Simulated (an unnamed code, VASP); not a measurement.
# One calculation of Cs2BaP2, two programs

Contents of INCAR:

```
SYSTEM = Cs2BaP2
PREC = Accurate ; ENCUT = 600
EDIFF = 1E-7 ; ISMEAR = 0
SIGMA = 0.1 ; LREAL = .False.
LASPH = .True. ; NELM = 60
ALGO = Normal ; ISIF = 3
LWAVE = .False. ; LCHARG = .False.
GGA = PE ; IBRION = 2
NSW = 90 ; EDIFFG = -0.04
```

Contents of KPOINTS:

```
Automatic mesh
0
Gamma
  6 6 2
  0 0 0
```

POSCAR

```
Cs2BaP2
1.0
    5.1506685276      0.0000000000      0.0000000000
   -2.5753342638      4.4606097914      0.0000000000
    0.0000000000      0.0000000000      8.2581573254
Cs Ba P
2 1 2
Direct
    0.3333333333      0.6666666667      0.3694400000
    0.6666666667      0.3333333333      0.6305600000
    0.0000000000      0.0000000000      0.0000000000
    0.3333333333      0.6666666667      0.7679300000
    0.6666666667      0.3333333333      0.2320700000
```

Input for the unnamed code:

```yaml
crystal:
  lattice:
    - [5.1506685276, 0.0, 0.0]
    - [-2.5753342638, 4.4606097914, 0.0]
    - [0.0, 0.0, 8.2581573254]
  atoms:
    - { symbol: Cs, position: [0.3333333333, 0.6666666667, 0.36944] }
    - { symbol: Cs, position: [0.6666666667, 0.3333333333, 0.63056] }
    - { symbol: Ba, position: [0.0, 0.0, 0.0] }
    - { symbol: P, position: [0.3333333333, 0.6666666667, 0.76793] }
    - { symbol: P, position: [0.6666666667, 0.3333333333, 0.23207] }
basis:
  ecutwfc: 420
kpoints:
  mp_grid: { grid: [6, 6, 2] }
hamiltonian:
  xc: pbe
scf:
  occupations: { method: gaussian, width: 0.1 }
  lower_state_search: "off"
output:
  forces: true
  stress: true
  eigenvalues: true
relax:
  adjacent_minimum: "off"
  f_tol: 0.04
  max_steps: 70
  cell: { stress_tol: 0.4 }
```

Alike in both runs: task relaxation of cell and atoms; functional PBE; k mesh 6 × 6 × 2; occupations gaussian, width 0.1 eV; no spin polarisation.

```csv
,VASP,unnamed code
version,VASP 6.6.1,unnamed code
potentials or method,"VASP PAW PBE potentials, release 64 (Cs_sv, Ba_sv, P)","scalar-relativistic, plane waves, PAW"
plane-wave cutoff (eV),600,420
valence electrons in the cell,38,38
```

|  | VASP | unnamed code | unnamed code less VASP |
| --- | --- | --- | --- |
| gap on the k mesh at the Fermi level, each at its own relaxed structure (eV) | none | none | - |
| relaxed volume (Å³/atom) | 42.72 | 41.50 | -1.226 |
| relaxed length of the cell vector where the two differ most in proportion (Å) | 8.507 | 8.301 | -0.2067 |

A gap of «none» marks a metal or a gap that the smearing closes.

The k mesh is coarse, so the values compare programs but aren't converged. Neither program's run includes spin-orbit coupling.

Time and hardware:

|  | unnamed code | VASP |
| --- | --- | --- |
| wall time | 33 s | not given |
| run on | 1 thread | 1 core |
| processor | Arm Neoverse V2 | Intel Xeon Platinum 8488C (Sapphire Rapids) |
| launch command | `dft run input.yaml --threads 1 --pin off --max-ram 2560MiB --backend cpu --events-out ev --progress --plain --runs-dir out` | `mpirun -np 1 vasp_std > vasp.out` |

Each time is that of a single run on a shared host, so it is rough. The unnamed code's time covers its whole relaxation, of 6 steps. The unnamed code was a development build. These times show the scale of the cost.
